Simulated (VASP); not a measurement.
# LiHF2 (R-3m) in VASP: notebook, part 2 of 2

VASP 6.6.1.

## 5. Single point, PBEsol

The input, INCAR:

```
SYSTEM = LiHF2
PREC = Accurate ; ENCUT = 750
EDIFF = 1E-6 ; ISMEAR = 0
SIGMA = 0.01 ; LREAL = .FALSE.
LASPH = .TRUE. ; NELM = 120
ALGO = Normal ; ISIF = 2
LWAVE = .FALSE. ; LCHARG = .FALSE.
GGA = PS ; NBANDS = 17
GGA_COMPAT = .FALSE.
```

The input, KPOINTS:

```
Automatic mesh
0
G
  9 9 9
  0 0 0
```

The input, POSCAR:

```
LiHF2
1.0
    4.6837330000      0.0000000000      0.0000000000
    3.7647907467      2.7863426654      0.0000000000
    3.7647907467      1.2416366928      2.4944024880
Li H F
1 1 2
Direct
    0.0000000000      0.0000000000      0.0000000000
    0.5000000000      0.5000000000      0.5000000000
    0.4133020000      0.4133020000      0.4133020000
    0.5866980000      0.5866980000      0.5866980000
```

Potentials or basis: VASP PAW PBE potentials, release 64 (Li_sv, H, F).

Run with:

```
$ cat potpaw_PBE.64/Li_sv/POTCAR potpaw_PBE.64/H/POTCAR potpaw_PBE.64/F/POTCAR > POTCAR
$ mpirun -np 1 vasp_std > vasp.out
```

OUTCAR:

```text
SYSTEM = LiHF2
   PREC = Accurate
   ENCUT = 750
   EDIFF = 1E-6
   ISMEAR = 0
   LREAL = .FALSE.
   LASPH = .TRUE.
   NELM = 120
   ISIF = 2
   GGA = PS

 ion  position               nearest neighbor table
   1  0.000  0.000  0.000-   4 1.99   3 1.99   3 1.99   4 1.99   4 1.99   3 1.99
   2  0.500  0.500  0.500-   3 1.14   4 1.14
   3  0.413  0.413  0.413-   2 1.14   1 1.99   1 1.99   1 1.99
   4  0.587  0.587  0.587-   2 1.14   1 1.99   1 1.99   1 1.99

  LATTYP: Found a trigonal (rhomboedric) cell.
 ALAT       =     4.6837330000
 COS(alpha) =     0.8038013155

  Lattice vectors:

 A1 = (   4.6837330000,   0.0000000000,   0.0000000000)
 A2 = (   3.7647907467,   2.7863426654,   0.0000000000)
 A3 = (   3.7647907467,   1.2416366928,   2.4944024880)

Analysis of symmetry for initial positions (statically):
=====================================================================
 Subroutine PRICEL returns:
 Original cell was already a primitive cell.

 Routine SETGRP: Setting up the symmetry group for a
 trigonal (rhombohedral) supercell.

 Subroutine GETGRP returns: Found 12 space group operations
[... 172 lines left out ...]
 val. band max:       -2.6894924447   @ k =   0.4444   0.4444   0.3333
 cond. band min:       5.5895469115   @ k =   0.0000   0.0000   0.0000
 fundamental gap:      8.2790393562
 Fermi energy:        -2.5329787645

 k-point     1 :       0.0000    0.0000    0.0000
  band No.  band energies     occupation
      1     -42.4822      2.00000
      2     -23.7250      2.00000
      3     -22.2253      2.00000
      4      -8.4877      2.00000
      5      -3.0944      2.00000
      6      -3.0944      2.00000
[... 457 lines left out ...]
      4      -7.4818      2.00000
      5      -5.2768      2.00000
      6      -4.2662      2.00000
[... 9 lines left out ...]
     16      16.9844      0.00000
     17      20.8926      0.00000

 [... further k-points ...]

------------------------ aborting loop because EDIFF is reached ----------------------------------------

  FORCE on cell =-STRESS in cart. coord.  units (eV):
  Direction    XX          YY          ZZ          XY          YZ          ZX
  --------------------------------------------------------------------------------------
  -------------------------------------------------------------------------------------
  Total        0.5289969      0.3297340      0.3147412      0.0737378      0.0150599      0.0456635
  in kB       26.0357754     16.2286005     15.4906986      3.6291725      0.7412089      2.2474338
  external PRESSURE =      19.2516915 kB  Pullay stress =       0.0000000 kB

 VOLUME and BASIS-vectors are now :
 -----------------------------------------------------------------------------
  energy-cutoff  :      750.00
  volume of cell :       32.55
      direct lattice vectors                 reciprocal lattice vectors
     4.683733000  0.000000000  0.000000000     0.213504912 -0.288478989 -0.178646076
     3.764790747  2.786342665  0.000000000     0.000000000  0.358893403 -0.178646076
     3.764790747  1.241636693  2.494402488     0.000000000  0.000000000  0.400897612

 POSITION                                       TOTAL-FORCE (eV/Angst)
 -----------------------------------------------------------------------------------
      0.00000      0.00000      0.00000         0.000000      0.000000      0.000000
      6.10666      2.01399      1.24720         0.000000      0.000000      0.000000
      5.04779      1.66477      1.03094        -0.115051     -0.037944     -0.023498
      7.16553      2.36321      1.46346         0.115051      0.037944      0.023498
 -----------------------------------------------------------------------------------
    total drift:                                0.000000      0.000000     -0.000000

  FREE ENERGIE OF THE ION-ELECTRON SYSTEM (eV)
  ---------------------------------------------------
  free  energy   TOTEN  =       -18.6068679770 eV

  energy  without entropy=      -18.6068679770  energy(sigma->0) =      -18.60686798
```

OSZICAR:

```text
N       E                     dE             d eps       ncg     rms          rms(c)
DAV:   1     0.104272412069E+03    0.10427E+03   -0.11725E+04  2906   0.138E+03
DAV:   2    -0.146309972889E+02   -0.11890E+03   -0.11490E+03  3657   0.288E+02
DAV:   3    -0.194602083292E+02   -0.48292E+01   -0.47965E+01  3676   0.532E+01
DAV:   4    -0.196065349575E+02   -0.14633E+00   -0.14619E+00  3429   0.956E+00
DAV:   5    -0.196101994871E+02   -0.36645E-02   -0.36643E-02  3348   0.135E+00    0.591E+00
DAV:   6    -0.186462216502E+02    0.96398E+00   -0.18257E+00  2974   0.122E+01    0.209E+00
DAV:   7    -0.186080162354E+02    0.38205E-01   -0.88989E-02  3620   0.265E+00    0.129E+00
DAV:   8    -0.186050803330E+02    0.29359E-02   -0.42381E-02  3440   0.216E+00    0.170E-01
DAV:   9    -0.186063933151E+02   -0.13130E-02   -0.50530E-03  3123   0.602E-01    0.867E-02
DAV:  10    -0.186067955937E+02   -0.40228E-03   -0.29963E-04  3076   0.177E-01    0.256E-02
DAV:  11    -0.186068598284E+02   -0.64235E-04   -0.79638E-05  3123   0.730E-02    0.164E-02
DAV:  12    -0.186068680356E+02   -0.82072E-05   -0.17389E-05  3051   0.328E-02    0.442E-03
DAV:  13    -0.186068679770E+02    0.58608E-07   -0.67668E-07  3099   0.820E-03
   1 F= -.18606868E+02 E0= -.18606868E+02  d E =-.192012-110
```

stdout:

```text
POSCAR found type information on POSCAR LiH F
 POSCAR found :  3 types and       4 ions
 scaLAPACK will be used
 -----------------------------------------------------------------------------
|                                                                             |
|                                                                             |
|     You enforced a specific xc type in the INCAR file but a different       |
|     I HOPE YOU KNOW WHAT YOU ARE DOING!                                     |
|                                                                             |
 -----------------------------------------------------------------------------

 LDA part: xc-table for (Slater+PW92), standard interpolation
 POSCAR, INCAR and KPOINTS ok, starting setup
 FFT: planning ... GRIDC
 FFT: planning ... GRID_SOFT
 FFT: planning ... GRID
 WAVECAR not read
 entering main loop
```

It took 4.4 min on 1 thread of Intel Xeon 8481C, shared host; peak memory 0.28 GiB.

Results:

| Item | Value |
| --- | --- |
| Free energy | -18.6069 eV |
| Pressure | 1.9 GPa |
| Largest force | 0.123 eV/Å |
| Band gap on the k mesh | 8.28 eV (least direct gap 8.48 eV) |

Forces on the atoms (eV/Å):
```
Li   0.000  0.000  0.000
H    0.000  0.000  0.000
F   -0.115 -0.038 -0.023
F    0.115  0.038  0.023
```

Caveat: the PAW data sets were made with another functional, which shifts forces and pressure a little. A k mesh can miss the band edges.

## 6. The runs side by side

| k mesh | gap on the mesh (eV) | pressure (GPa) | largest force (eV/Å) |
| --- | --- | --- | --- |
| 6 × 6 × 6 | 8.28 | 1.9 | 0.12 |
| 4 × 4 × 4 | 8.28 | 1.9 | 0.12 |
| 7 × 7 × 7 | 8.28 | 1.9 | 0.12 |
| 9 × 9 × 9 | 8.28 | 1.9 | 0.12 |

Alike in all rows: task single point; level PBEsol; potentials or basis VASP PAW PBE potentials, release 64 (Li_sv, H, F); no spin polarisation; cell as given; cutoff (eV) 750; smearing gaussian 0.01 eV.

Caveats: some runs use coarse meshes; the PAW data sets were made with another functional, which shifts forces and pressure a little.

Absolute energies hang on the potentials; compare differences alone.
